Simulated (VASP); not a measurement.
## SnO: single point with PBE+D3(BJ)

The system is SnO.

```xyz
4
Lattice="3.8371 0.0000 0.0000 0.0000 3.8371 0.0000 0.0000 0.0000 4.7621" Properties=species:S:1:pos:R:3 pbc="T T T"
Sn    0.1061    2.0246    1.1584
Sn    1.8125   -0.1061    3.6038
O    -0.0144    0.0144    0.0000
O     1.9330    1.9041    0.0000
```

This cell differs from its parent crystal: mode 4 (110.2 1/cm) frozen in, largest displacement +0.150 Å.

```json
{"Program": "VASP 6.6.1", "Task": "single point", "Functional": "PBE", "Dispersion": "D3(BJ)", "Potentials or basis": "VASP PAW PBE potentials, release 64 (Sn_d, O)", "Cutoff": "520 eV", "k mesh": "12 × 12 × 10", "Occupations": "gaussian, width 0.15 eV", "Spin": "no spin polarisation", "Dipole correction": "no", "Further INCAR settings": "ALGO = Normal; EDIFF = 1e-07; NBANDS = 28"}
```

| Quantity | Value |
| --- | --- |
| Pressure | 1.2 GPa |
| Largest force | 0.879 eV/Å |
| Dispersion energy per atom | -0.235 eV |

Forces in eV/Å, atoms in the order of the input:
```
Sn  -0.590 -0.590  0.274
Sn   0.590  0.590 -0.274
O   -0.017  0.017  0.000
O    0.017 -0.017  0.000
```

Stress tensor (GPa, compression positive):
```
 1.15  0.29 -2.35
 0.29  1.15 -2.35
-2.35 -2.35  1.43
```

Levels at points of the mesh, in eV from the Fermi level:
| k point | band 16 | band 17 | band 18 | band 19 | band 20 | band 21 | band 22 | band 23 | band 24 | band 25 |
| --- | --- | --- | --- | --- | --- | --- | --- | --- | --- | --- |
| (0.00, 0.00, 0.00) | -6.13 | -3.47 | -3.16 | -3.12 | -0.11 | 1.98 | 4.45 | 4.50 | 4.51 | 5.64 |
| (0.50, 0.00, 0.00) | -4.92 | -4.84 | -4.69 | -3.03 | -2.52 | 3.09 | 3.20 | 5.55 | 5.83 | 6.02 |
| (0.50, 0.50, 0.00) | -5.05 | -2.53 | -2.50 | -2.12 | -1.90 | -0.07 | 0.00 | 4.37 | 4.47 | 7.28 |
| (0.00, 0.00, 0.50) | -3.56 | -3.18 | -3.15 | -3.06 | -2.21 | 1.51 | 2.81 | 2.89 | 3.49 | 7.53 |
| (0.50, 0.00, 0.50) | -5.39 | -4.80 | -4.68 | -1.94 | -1.61 | 2.55 | 2.58 | 4.83 | 5.58 | 6.52 |
| (0.50, 0.50, 0.50) | -5.58 | -2.84 | -2.81 | -2.53 | -2.50 | 2.26 | 2.27 | 4.01 | 4.16 | 5.53 |

Wall time 6.9 min on 1 thread of AMD EPYC 9R45 96-Core Processor (Zen 5), with other jobs on the host, peak memory 0.63 GiB.

Caveat: the cell differs from its parent crystal (mode 4 (110.2 1/cm) frozen in, largest displacement +0.150 Å); spin-orbit coupling is left out, which moves the levels of the heavy elements; pairwise dispersion overbinds metals, which lowers pressure and volume.
